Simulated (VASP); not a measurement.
Write the native input for VASP 6.6.1 that does the following.

| Quantity | Value |
| --- | --- |
| Task | single point |
| Functional | LDA |
| Potentials or basis | VASP PAW LDA potentials, release 64 (Cr_pv) |
| Cutoff | 520 eV |
| k mesh | 26 × 26 × 26 |
| Occupations | fermi-dirac, width 0.1 eV |
| Spin | no spin polarisation |
| Dipole correction | no |
| Further INCAR settings | ALGO = Normal; EDIFF = 1e-07; NBANDS = 12 |

The structure of Cr lies in POSCAR:

```
Cr
1.0
   -1.4125959865      1.4125959865      1.4125959865
    1.4125959865     -1.4125959865      1.4125959865
    1.4125959865      1.4125959865     -1.4125959865
Cr
1
Direct
    0.0000000000      0.0000000000      0.0000000000
```

This cell differs from its parent crystal: volume scaled by 1.04.

These files were run (other wordings do the same):

INCAR

```
PREC     = Accurate       # precision mode
ENCUT    = 520            # plane-wave cutoff, eV
EDIFF    = 1E-7           # SCF threshold, eV
ISMEAR   = -1             # smearing method
SIGMA    = 0.1            # smearing width, eV
LREAL    = F              # projectors in reciprocal space
LASPH    = T              # aspherical terms in the spheres
NELM     = 100            # most SCF steps
ALGO     = Normal         # electronic algorithm
ISIF     = 2              # what is computed and relaxed
LWAVE    = F              # write WAVECAR
LCHARG   = F              # write CHGCAR
GGA      = CA             # functional
NBANDS   = 12             # bands
```

KPOINTS

```
Automatic mesh
0
Gamma
  26 26 26
```

Potentials or basis: VASP PAW LDA potentials, release 64 (Cr_pv).

Launch:

```sh
$ cat potpaw_LDA.64/Cr_pv/POTCAR > POTCAR
$ mpirun -np 1 vasp_std > vasp.out
```

It gave:

```
Pressure               : -10.7 GPa
Band gap on the k mesh : zero (band 6 reaches 13.70 eV, above the bottom of band 7 at 10.19 eV)
```

Caveat: the run has no spin polarisation.

Run time: 32 s on 1 thread of Intel(R) Xeon(R) Platinum 8488C (Sapphire Rapids), with other jobs on the host, peak memory 0.17 GiB.
